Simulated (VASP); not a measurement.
## GaAs: phonons with r2SCAN

Crystal: GaAs.

```
Ga As
1.0
     0.00000    2.83320    2.83320
     2.83320    0.00000    2.83320
     2.83320    2.83320    0.00000
Ga As
1 1
Direct
  0.00000 0.00000 0.00000
  0.25000 0.25000 0.25000
```

- Program: VASP 6.6.1
- Task: phonons
- Functional: r2SCAN
- Potentials or basis: VASP PAW PBE potentials, release 64 (Ga_d, As)
- Cutoff: 550 eV
- k mesh: 8 × 8 × 8
- Occupations: gaussian, width 0.01 eV
- Spin: no spin polarisation
- Dipole correction: no
- Further INCAR settings: ALGO = Normal; EDIFF = 1e-08; IBRION = 6; POTIM = 0.015; NSW = 1

```yaml
Highest_phonon_frequency_at_Γ_LO-TO_splitting_left_out: 265 cm⁻¹
```

Phonon frequencies in cm⁻¹ (negative: imaginary):
```csv
q point,frequencies
"(0.000, 0.000, 0.000)",-1 -1 -1 265 265 265
```

Run time: 17 min on 1 thread of AMD EPYC (Zen 4) (shared host), peak memory 0.24 GiB.
